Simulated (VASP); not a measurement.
Here is a VASP 6.6.1 calculation.

Contents of INCAR:

```
ALGO = Normal
EDIFF = 1E-6
ENCUT = 500
GGA_COMPAT = False
ISIF = 2
ISMEAR = -1
LASPH = True
LCHARG = False
LREAL = False
LWAVE = False
NBANDS = 28
NELM = 120
PREC = Accurate
SIGMA = 0.05
```

Contents of KPOINTS:

```
k-points
0
Gamma
  4 4 4
```

The input POSCAR:

```
CsAuBr3
1.0
    5.4725400000      0.0000000000      0.0000000000
    0.0000000000      5.4725400000      0.0000000000
    0.0000000000      0.0000000000      5.4725400000
Cs Au Br
1 1 3
Direct
    0.5000000000      0.5000000000      0.5000000000
    0.0000000000      0.0000000000      0.0000000000
    0.0000000000      0.0000000000      0.5000000000
    0.5000000000      0.0000000000      0.0000000000
    0.0000000000      0.5000000000      0.0000000000
```

Potentials or basis: VASP PAW LDA potentials, release 64 (Cs_sv, Au, Br).

The run is started by

```bash
$ cat potpaw_LDA.64/Cs_sv/POTCAR potpaw_LDA.64/Au/POTCAR potpaw_LDA.64/Br/POTCAR > POTCAR
$ mpirun -np 1 vasp_std > vasp.out
```

Q: Estimate the pressure.

A: -3.7 GPa.

Q: Estimate the band gap on the k mesh.

A: Zero (an odd number of electrons rules out a gap without spin polarisation).

Caveat: the cell stands under tension; spin-orbit coupling is left out, which moves the levels of the heavy elements; an odd number of electrons without spin polarisation forces a metal; a magnetic or distorted state may lie lower.

The LDA single point behind this (5 atoms in its input) took 24 s of wall time on one MPI rank of Intel Xeon (Emerald Rapids). The host was shared, so the time is rough.
